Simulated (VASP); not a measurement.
A run of VASP 6.6.1:

File POSCAR:

```
InSe
1.0
    5.8263928781     -2.0546489550      0.0000000000
    5.8263928781      2.0546489550      0.0000000000
   -1.7232330140      0.0000000000      4.7713478577
In Se
2 2
Direct
    0.8882032500      0.8882032500      0.0468413600
    0.1117967500      0.1117967500      0.9531586400
    0.6609275900      0.6609275900      0.6689556200
    0.3390724100      0.3390724100      0.3310443800
```

File INCAR.step1:

```
PREC = Accurate
ENCUT = 520
EDIFF = 1E-5
ISMEAR = -1
SIGMA = 0.05
LREAL = False
LASPH = True
NELM = 80
ALGO = Normal
ISIF = 2
LWAVE = True
LCHARG = False
GGA = PE
NBANDS = 27
KPAR = 2
```

The input INCAR.step2:

```
PREC = Accurate
ENCUT = 520
EDIFF = 1E-7
ISMEAR = -1
SIGMA = 0.05
LREAL = False
LASPH = True
NELM = 80
ALGO = Normal
ISIF = 2
LWAVE = False
LCHARG = False
GGA = PE
LHFCALC = True
HFSCREEN = 0.2079
PRECFOCK = Normal
ISTART = 1
NBANDS = 27
KPAR = 2
```

File KPOINTS:

```
regular mesh
0
Gamma
  4 4 3
```

Potentials or basis: VASP PAW PBE potentials, release 64 (In_d, Se).

The run is started by

```bash
$ cat potpaw_PBE.64/In_d/POTCAR potpaw_PBE.64/Se/POTCAR > POTCAR
$ cp INCAR.step1 INCAR
$ mpirun -np 2 vasp_std > vasp.out
$ cp INCAR.step2 INCAR
$ mpirun -np 2 vasp_std > vasp.out
```

Hardware: 2 MPI ranks on Intel(R) Xeon(R) Platinum 8488C (Sapphire Rapids) (shared host).

Estimate the wall time of this run.

Run time: 45 min on 2 MPI ranks on Intel(R) Xeon(R) Platinum 8488C (Sapphire Rapids), on a shared host, peak memory 0.45 GiB a rank. Counts: k points 17.
